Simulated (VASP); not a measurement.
Crystal: Cr.

```
Cr
1.0
     0.00000    2.46338    2.46338
     2.46338    0.00000    2.46338
     2.46338    2.46338    0.00000
Cr
2
Direct
  0.50000 0.50000 0.50000
  0.75000 0.75000 0.75000
```

- Program: VASP 6.6.1
- Task: relaxation of cell and atoms
- Functional: PBE
- Potentials or basis: VASP PAW PBE potentials, release 64 (Cr_pv)
- Cutoff: 600 eV
- k mesh: 6 × 6 × 6
- Occupations: gaussian, width 0.1 eV
- Spin: no spin polarisation

At the start: pressure 12.4 GPa; volume 14.95 Å³/atom.

**Question.** Where does the relaxation end?

**Answer.** Over 3 steps the energy falls by 57.4 meV/atom and the volume is 16.56 Å³/atom (+10.8 %); space group Fd-3m (No. 227, to 0.05 Å).

Step by step:
```csv
step,energy change (eV),largest force (eV/Å),pressure (GPa),volume (Å³)
1,0.0000,0.0000,12.40,29.90
2,-0.0780,0.0000,-5.52,35.19
3,-0.1147,0.0000,0.06,33.12
```

Final structure:
```
Cr
1.0
     0.00000    2.54894    2.54894
     2.54894    0.00000    2.54894
     2.54894    2.54894    0.00000
Cr
2
Direct
  0.50000 0.50000 0.50000
  0.75000 0.75000 0.75000
```

Caveat: the k points lie up to 0.36 Å⁻¹ apart in the final cell; the run has no spin polarisation.

The PBE cell relaxation behind this (2 atoms in its input) took 27 s of wall time on one MPI rank of Intel Xeon Platinum 8488C (Sapphire Rapids). Command: `mpirun -np 1 vasp_std > vasp.out`. The host was shared, so the time is rough.
